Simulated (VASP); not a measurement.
Set up this calculation in VASP 6.6.1, as the native input.

* Task: single point
* Functional: PBE
* Dispersion: D3(BJ)
* Potentials or basis: VASP PAW PBE potentials, release 64 (W_sv, Te)
* Cutoff: 400 eV
* k mesh: 9 × 9 × 1
* Occupations: gaussian, width 0.02 eV
* Spin: no spin polarisation
* Dipole correction: yes
* Further INCAR settings: ALGO = Normal; EDIFF = 1e-06; NBANDS = 20; NELMDL = -8

The structure of Te2W lies in POSCAR:

```
Te2W
1.0
    3.6270000000      0.0000000000      0.0000000000
   -1.8135000000      3.1410741395      0.0000000000
    0.0000000000      0.0000000000     32.0000000000
W Te
1 2
Direct
    0.0000000000      0.0000000000      0.5000000000
    0.3333333333      0.6666666667      0.5532968750
    0.3333333333      0.6666666667      0.4467031250
```

One way to write it, as run:

INCAR

```
PREC = Accurate
ENCUT = 400
EDIFF = 1E-6
ISMEAR = 0
SIGMA = 0.02
LREAL = F
LASPH = T
NELM = 120
ALGO = Normal
ISIF = 2
LWAVE = F
LCHARG = F
LDIPOL = T
IDIPOL = 3
DIPOL = 0.5 0.5 0.500
GGA = PE
IVDW = 12
NBANDS = 20
GGA_COMPAT = F
NELMDL = -8
```

KPOINTS

```
Automatic mesh
0
Gamma
  9 9 1
```

Potentials or basis: VASP PAW PBE potentials, release 64 (W_sv, Te).

Command:

```bash
$ cat potpaw_PBE.64/W_sv/POTCAR potpaw_PBE.64/Te/POTCAR > POTCAR
$ mpirun -np 1 vasp_std > vasp.out
```

It gave:

* Largest force: 1.196 eV/Å
* Band gap on the k mesh: 0.75 eV
* Dispersion energy per atom: -0.373 eV

Caveat: spin-orbit coupling is left out, which moves the levels of the heavy elements.

Wall time 2.7 min on 1 thread of Intel(R) Xeon(R) Processor (Emerald Rapids) (shared host), peak memory 0.35 GiB.
